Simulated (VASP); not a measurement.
# CaSe (P6_3/mmc) in VASP: G0W0 quasiparticle levels with PBE

Aim: the G0W0 quasiparticle levels of CaSe with PBE.

Everything below comes from runs of VASP 6.6.1. Logs are shortened: lines on timing, memory, paths and dates and some standing lists are left out, and cuts for length are marked.

### 1 The cell of the first run

The structure is hexagonal, space group P6_3/mmc (No. 194). Conventional cell: a = 4.132 Å, b = 4.132 Å, c = 7.163 Å, α = 90.00°, β = 90.00°, γ = 120.00°. Within 3.9 Å of Ca (site symmetry -3m) lie 6 Se at 2.98 Å and 2 Ca at 3.58 Å. Within 3.9 Å of Se (site symmetry -6m2) lie 6 Ca at 2.98 Å.

### 2 G0W0 quasiparticle levels, PBE

The input, POSCAR:

```
CaSe
1.0
    4.1316821748      0.0000000000      0.0000000000
   -2.0658410874      3.5781417237      0.0000000000
    0.0000000000      0.0000000000      7.1625032124
Ca Se
2 2
Direct
    0.0000000000      0.0000000000      0.0000000000
    0.0000000000      0.0000000000      0.5000000000
    0.3333333333      0.6666666667      0.2500000000
    0.6666666667      0.3333333333      0.7500000000
```

The input, INCAR.step1:

```
ALGO = Normal
EDIFF = 1E-8
ENCUT = 500
GGA = PE
ISMEAR = 0
LASPH = True
LCHARG = False
LREAL = False
LWAVE = True
NELM = 80
PREC = Accurate
SIGMA = 0.01
```

The input, INCAR.step2:

```
ALGO = Exact
EDIFF = 1E-8
ENCUT = 500
GGA = PE
ISMEAR = 0
ISTART = 1
LASPH = True
LCHARG = False
LOPTICS = True
LREAL = False
LWAVE = True
NBANDS = 188
NELM = 1
PREC = Accurate
SIGMA = 0.01
```

The input, INCAR.step3:

```
ALGO = EVGW0
EDIFF = 1E-8
ENCUT = 500
ENCUTGW = 80.0
GGA = PE
ISMEAR = 0
ISTART = 1
LASPH = True
LCHARG = False
LREAL = False
LWAVE = False
NBANDS = 188
NBANDSGW = 24
NELMGW = 1
NOMEGA = 96
OMEGAMAX = 20
PREC = Accurate
PRECFOCK = Fast
SIGMA = 0.01
```

The input, KPOINTS:

```
k-points
0
Gamma
  6 6 2
```

Potentials or basis: VASP PAW PBE potentials, release 64 (Ca_sv_GW, Se_GW).

The run is started by

```sh
> cat potpaw_PBE.64/Ca_sv_GW/POTCAR potpaw_PBE.64/Se_GW/POTCAR > POTCAR
> cp INCAR.step1 INCAR
> mpirun -np 1 vasp_std > vasp.out
> cp INCAR.step2 INCAR
> mpirun -np 1 vasp_std > vasp.out
> cp INCAR.step3 INCAR
> mpirun -np 1 vasp_std > vasp.out
```

OUTCAR:

```text
EDIFF = 1E-8
   ENCUT = 500
   ENCUTGW = 80.0
   GGA = PE
   ISMEAR = 0
   ISTART = 1
   LASPH = True
   LREAL = False
   NELMGW = 1
   PREC = Accurate
   PRECFOCK = Fast

 ion  position               nearest neighbor table
   1  0.000  0.000  0.000-   3 2.98   4 2.98   3 2.98   4 2.98   4 2.98   3 2.98
   2  0.000  0.000  0.500-   3 2.98   4 2.98   3 2.98   4 2.98   4 2.98   3 2.98
   3  0.333  0.667  0.250-   1 2.98   2 2.98   1 2.98   2 2.98   1 2.98   2 2.98
   4  0.667  0.333  0.750-   1 2.98   2 2.98   1 2.98   2 2.98   1 2.98   2 2.98

  LATTYP: Found a hexagonal cell.
 ALAT       =     4.1316821748
 C/A-ratio  =     1.7335561908

  Lattice vectors:

 A1 = (   4.1316821748,   0.0000000000,   0.0000000000)
 A2 = (  -2.0658410874,   3.5781417237,   0.0000000000)
 A3 = (   0.0000000000,   0.0000000000,   7.1625032124)

Analysis of symmetry for initial positions (statically):
=====================================================================
 Subroutine PRICEL returns:
 Original cell was already a primitive cell.

 Routine SETGRP: Setting up the symmetry group for a
 hexagonal supercell.

 Subroutine GETGRP returns: Found 24 space group operations
 (whereof 12 operations were pure point group operations)
 out of a pool of 24 trial point group operations.

The static configuration has the point symmetry D_3d.
 The point group associated with its full space group is D_6h.

Analysis of symmetry for dynamics (positions and initial velocities):
=====================================================================
 Subroutine PRICEL returns:
 Original cell was already a primitive cell.

 Routine SETGRP: Setting up the symmetry group for a
 hexagonal supercell.

 Subroutine GETGRP returns: Found 24 space group operations
 (whereof 12 operations were pure point group operations)
 out of a pool of 24 trial point group operations.

The dynamic configuration has the point symmetry D_3d.
 The point group associated with its full space group is D_6h.

 Subroutine INISYM returns: Found 24 space group operations
 (whereof 12 operations are pure point group operations),
 and found     1 'primitive' translations

----------------------------------------------------------------------------------------

                                     Primitive cell

  volume of cell :     105.8886

  direct lattice vectors                    reciprocal lattice vectors
     4.131682175  0.000000000  0.000000000     0.242032169  0.139737338  0.000000000
    -2.065841087  3.578141724  0.000000000     0.000000000  0.279474676  0.000000000
     0.000000000  0.000000000  7.162503212     0.000000000  0.000000000  0.139615993

  length of vectors
     4.131682175  4.131682175  7.162503212     0.279474676  0.279474676  0.139615993

  position of ions in fractional coordinates (direct lattice)
     0.000000000  0.000000000  0.000000000
     0.000000000  0.000000000  0.500000000
     0.333333333  0.666666667  0.250000000
     0.666666667  0.333333333  0.750000000

  ion indices of the primitive-cell ions
   primitive index   ion index
                 1           1
                 2           2
                 3           3
                 4           4

----------------------------------------------------------------------------------------

 KPOINTS: k-points

Automatic generation of k-mesh.
 Grid dimensions read from file:
 generate k-points for:    6    6    2

 Generating k-lattice:

  Cartesian coordinates                     Fractional coordinates (reciprocal lattice)
     0.040338695  0.023289556  0.000000000     0.166666667  0.000000000  0.000000000
     0.000000000  0.046579113  0.000000000     0.000000000  0.166666667  0.000000000
     0.000000000  0.000000000  0.069807997     0.000000000  0.000000000  0.500000000

  Length of vectors
     0.046579113  0.046579113  0.069807997

  Shift w.r.t. Gamma in fractional coordinates (k-lattice)
     0.000000000  0.000000000  0.000000000

 Subroutine IBZKPT returns following result:
 ===========================================

 Found     14 irreducible k-points:

 Following reciprocal coordinates:
            Coordinates               Weight
  0.000000  0.000000  0.000000      1.000000
  0.166667  0.000000  0.000000      6.000000
  0.333333  0.000000  0.000000      6.000000
  0.500000 -0.000000  0.000000      3.000000
  0.166667  0.166667  0.000000      6.000000
  0.333333  0.166667  0.000000     12.000000
  0.333333  0.333333  0.000000      2.000000
  0.000000  0.000000  0.500000      1.000000
  0.166667  0.000000  0.500000      6.000000
  0.333333  0.000000  0.500000      6.000000
  0.500000 -0.000000  0.500000      3.000000
  0.166667  0.166667  0.500000      6.000000
  0.333333  0.166667  0.500000     12.000000
  0.333333  0.333333  0.500000      2.000000
   k-points           NKPTS =     14   k-points in BZ     NKDIM =     72   number of bands    NBANDS=    188
   number of dos      NEDOS =    301   number of ions     NIONS =      4
   total plane-waves  NPLWV =  48600
   dimension x,y,z NGX =    30 NGY =   30 NGZ =   54
   dimension x,y,z NGXF=    60 NGYF=   60 NGZF=  108
   ions per type =               2   2
   NGX,Y,Z   is equivalent  to a cutoff of  12.07, 12.07, 12.53 a.u.
   NGXF,Y,Z  is equivalent  to a cutoff of  24.14, 24.14, 25.07 a.u.
 SYSTEM =  unknown system
   PREC   = accura    normal or accurate (medium, high low for compatibility)
   ISTART =      1    job   : 0-new  1-cont  2-samecut
   ICHARG =      0    charge: 1-file 2-atom 10-const
   ISPIN  =      1    spin polarized calculation?
   LNONCOLLINEAR =      F non collinear calculations
   LSORBIT =      F    spin-orbit coupling
   LASPH  =      T    aspherical Exc in radial PAW
   ENCUT  =  500.0 eV  36.75 Ry    6.06 a.u.   7.53  7.53 13.06*2*pi/ulx,y,z
   NELM   =     60;   NELMIN=  2; NELMDL=  0     # of ELM steps
   EDIFF  = 0.1E-07   stopping-criterion for ELM
   LREAL  =      F    real-space projection
   EDIFFG = 0.1E-06   stopping-criterion for IOM
   NSW    =      0    number of steps for IOM
   IBRION =     -1    ionic relax: 0-MD 1-quasi-New 2-CG
   NFREE  =      0    steps in history (QN), initial steepest desc. (CG)
   ISIF   =      0    stress and relaxation
   ISYM   =      3    0-nonsym 1-usesym 2-fastsym
   POTIM  = 0.5000    time-step for ionic-motion
   TEBEG  =    0.0;   TEEND  =   0.0 temperature during run
   PSTRESS=    0.0 pullay stress
   NELECT =      32.0000    total number of electrons
   NUPDOWN=      -1.0000    fix difference up-down
   EMIN   =  10.00;   EMAX   =-10.00  energy-range for DOS
   EFERMI =   0.00;   METHOD = LEGACY
   ISMEAR =     0;   SIGMA  =   0.01  broadening in eV -4-tet -1-fermi 0-gaus
   EFERMI_NEDOS =   21; number of points for ismear=-14 and -15
   IALGO  =     38    algorithm
   IMIX   =      4    mixing-type and parameters
     AMIX     =   0.40;   BMIX     =  1.00
     AMIX_MAG =   1.60;   BMIX_MAG =  1.00
  volume/ion in A,a.u.               =      26.47       178.64
  Fermi-wavevector in a.u.,A,eV,Ry     =   1.098605  2.076063 16.421332  1.206934
  Thomas-Fermi vector in A             =   2.234986
   LORBIT       =      0    0 simple, 1 ext, 2 COOP (PROOUT), +10 PAW based schemes
   GGA     = PE    functional components
   LHFCALC =     T    Hartree Fock is set to
   PRECFOCK=fast      Normal, Fast or Accurate (Low or Medium for compatibility)
   ENCUT4O =  -1.0   cutoff for four orbital integrals eV
   NKREDX  =     1    reduce k-point grid by
   NKREDY  =     1    reduce k-point grid by
   NKREDZ  =     1    reduce k-point grid by
   AEXX    =    1.0000 exact exchange contribution
   HFSCREEN=    0.0000 screening length (either q_TF or 0.3 A-1)
   HFSCREENC=   0.0000 screening length for correlation (either q_TF or 0.3 A-1)
   ENCUTFOCK=  -1.0 apply spherical cutoff to Coloumb kernel
   IVDW    =     0    specifies the selected vdW correction
   LEPSILON=     F    determine dielectric tensor
   LRPA    =     F    only Hartree local field effects (RPA)
   LRPAFORCE           =     F    calculate RPA forces
   ENCUTGW             =  80.0    cutoff for response function in eV
   ENCUTGWSOFT         =  64.0    soft cutoff for Coulomb kernel in GW response function in eV
   ENCUTLF             =  -1.0    cutoff for local field effects
   NELMGW              =     1    number of iterations in solving QP/BSE equation
   NELMHF              =     1    number of iterations in the inner HF iteration
   NKREDLFX            =     1    NKREDLFY  =   1   NKREDLFZ  =   1
 non-spin polarized calculation
 Gauss-broadening in eV      SIGMA  =   0.01
  energy-cutoff  :      500.00
  volume of cell :      105.89
 maximum number of plane-waves:      2714
  NGX = 18; NGY = 18; NGZ = 32
   NGX = 15   NGY = 15   NGZ = 27
 maximum number of plane-waves:       189
 NGX is ok and might be reduce to    14

 QP shifts <psi_nk| G(iteration)W_0 |psi_nk>: iteration 1
 for sc-GW calculations column KS-energies equals QP-energies in previous step
 and V_xc(KS)=  KS-energies - (<T + V_ion + V_H > + <T+V_H+V_ion>^1  + <V_x>^1)

 k-point   1 :       0.0000    0.0000    0.0000
  band No.  KS-energies  QP-energies   sigma(KS)   V_xc(KS)     V^pw_x(r,r')   Z            occupation Imag(sigma)

      1     -36.3854     -38.0918     -23.5879     -20.7242     -34.4455       0.5959       2.0000       0.5025
      2     -36.3698     -38.0932     -23.6050     -20.7441     -34.4612       0.6024       2.0000       0.5097
      3     -17.5429     -19.1358     -21.9640     -19.6521     -27.6668       0.6890       2.0000       0.2645
      4     -17.3802     -19.0475     -22.3143     -19.9329     -27.8505       0.7001       2.0000       0.1702
      5     -17.3802     -19.0475     -22.3143     -19.9329     -27.8505       0.7001       2.0000       0.1702
      6     -17.3578     -19.0245     -22.3475     -19.9694     -27.8750       0.7008       2.0000       0.1611
[... 16 lines left out ...]
     23       8.2318       8.5425      -7.8881      -8.2798      -4.2228       0.7930       0.0000      -0.0621
     24       9.2064      11.2472     -12.3990     -15.2014      -7.2199       0.7282       0.0000      -0.1108

 k-point   2 :       0.1667    0.0000    0.0000
  band No.  KS-energies  QP-energies   sigma(KS)   V_xc(KS)     V^pw_x(r,r')   Z            occupation Imag(sigma)

      1     -36.3842     -38.0930     -23.5890     -20.7264     -34.4471       0.5969       2.0000       0.5036
      2     -36.3686     -38.0957     -23.6075     -20.7460     -34.4625       0.6036       2.0000       0.5105
      3     -17.5340     -19.1401     -21.9994     -19.6738     -27.6809       0.6906       2.0000       0.2507
      4     -17.4045     -19.0550     -22.2561     -19.8818     -27.8174       0.6951       2.0000       0.1880
      5     -17.3851     -19.0511     -22.3084     -19.9241     -27.8459       0.6987       2.0000       0.1717
      6     -17.3759     -19.0411     -22.3188     -19.9356     -27.8519       0.6987       2.0000       0.1669
[... 16 lines left out ...]
     23       9.1422      11.1505     -12.2848     -15.0326      -7.1380       0.7308       0.0000      -0.1077
     24       9.1777      11.1196     -12.2767     -14.9042      -7.3470       0.7391       0.0000      -0.1010
[... 306 lines left out ...]
     23       9.2630      11.1811     -12.0146     -14.6623      -6.7972       0.7245       0.0000      -0.1134
     24       9.2630      11.1811     -12.0146     -14.6623      -6.7972       0.7245       0.0000      -0.1134

 k-point  14 :       0.3333    0.3333    0.5000
  band No.  KS-energies  QP-energies   sigma(KS)   V_xc(KS)     V^pw_x(r,r')   Z            occupation Imag(sigma)

      1     -36.3720     -38.1002     -23.6045     -20.7431     -34.4596       0.6040       2.0000       0.5104
      2     -36.3720     -38.1002     -23.6045     -20.7431     -34.4596       0.6040       2.0000       0.5104
      3     -17.4300     -19.0640     -22.1864     -19.8280     -27.7760       0.6929       2.0000       0.2057
      4     -17.4300     -19.0640     -22.1864     -19.8280     -27.7760       0.6929       2.0000       0.2057
      5     -17.4218     -19.0892     -22.2533     -19.8511     -27.8005       0.6941       2.0000       0.1840
      6     -17.4218     -19.0892     -22.2533     -19.8511     -27.8005       0.6941       2.0000       0.1840
[... 16 lines left out ...]
     23       9.0403      11.0570     -12.3419     -15.0463      -7.5197       0.7457       0.0000      -0.0928
     24       9.0403      11.0570     -12.3419     -15.0463      -7.5197       0.7457       0.0000      -0.0928
```

Wall time 22 min (1 thread of AMD EPYC 9R45 (Zen 5), shared host); peak memory 2.3 GiB.

Results:

```yaml
Quasiparticle_gap: 3.79 eV
Least_direct_quasiparticle_gap: 4.19 eV
Band_gap_of_the_starting_levels_on_the_mesh: 2.20 eV
Least_direct_gap_of_the_starting_levels_on_the_mesh: 2.43 eV
```

Caveat: the k points lie up to 0.44 Å⁻¹ apart; bands, screening cutoff and mesh are small and nothing is extrapolated, so the quasiparticle values aren't converged.
